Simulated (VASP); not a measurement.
Here is a VASP 6.6.1 calculation.

The input POSCAR:

```
Ni
1.0
    0.0000000000     -1.7619400000     -1.7619400000
   -3.5238800000     -1.7619400000     -1.7619400000
    0.0000000000      1.7619400000     -1.7619400000
Ni
2
Direct
    0.0000000000      0.0000000000      0.0000000000
    0.0000000000      0.5000000000      0.5000000000
```

The input INCAR.step1:

```
SYSTEM = Ni
ALGO = Normal ; EDIFF = 1E-4
ENCUT = 520 ; GGA = PE
ISMEAR = 0 ; ISYM = 0
LASPH = .TRUE. ; LCHARG = .FALSE.
LREAL = .FALSE. ; LWAVE = .TRUE.
NBANDS = 17 ; NELM = 100
PREC = Accurate ; SIGMA = 0.1
```

Contents of INCAR.step2:

```
SYSTEM = Ni
ALGO = Normal ; EDIFF = 1E-6
ENCUT = 520 ; ISIF = 2
ISMEAR = 0 ; ISTART = 1
ISYM = 0 ; LASPH = .TRUE.
LCHARG = .FALSE. ; LMIXTAU = .TRUE.
LREAL = .FALSE. ; LWAVE = .FALSE.
METAGGA = R2SCAN ; NBANDS = 17
NELM = 100 ; PREC = Accurate
SIGMA = 0.1
```

KPOINTS

```
k-points
0
G
  12 7 10
  0 0 0
```

Potentials or basis: VASP PAW PBE potentials, release 64 (Ni).

The run is started by

```console
$ cat potpaw_PBE.64/Ni/POTCAR > POTCAR
$ cp INCAR.step1 INCAR
$ mpirun -np 1 vasp_std > vasp.out
$ cp INCAR.step2 INCAR
$ mpirun -np 1 vasp_std > vasp.out
```

Problem. What does it give for the band gap on the k mesh?

Solution. Zero (bands 10 and 11 overlap by 0.74 eV).

Problem. Estimate the pressure.

Solution. -9.9 GPa.

Caveat: the cell stands under tension; the PAW data sets were made with another functional, which shifts forces and pressure a little; the run has no spin polarisation. Spin polarisation is off, so any magnetic state and its effect on volume and gap are missing.

The r2SCAN single point behind this (2 atoms in its input) took 16 min on one MPI rank of AMD EPYC 7R13. The host was shared with other jobs.
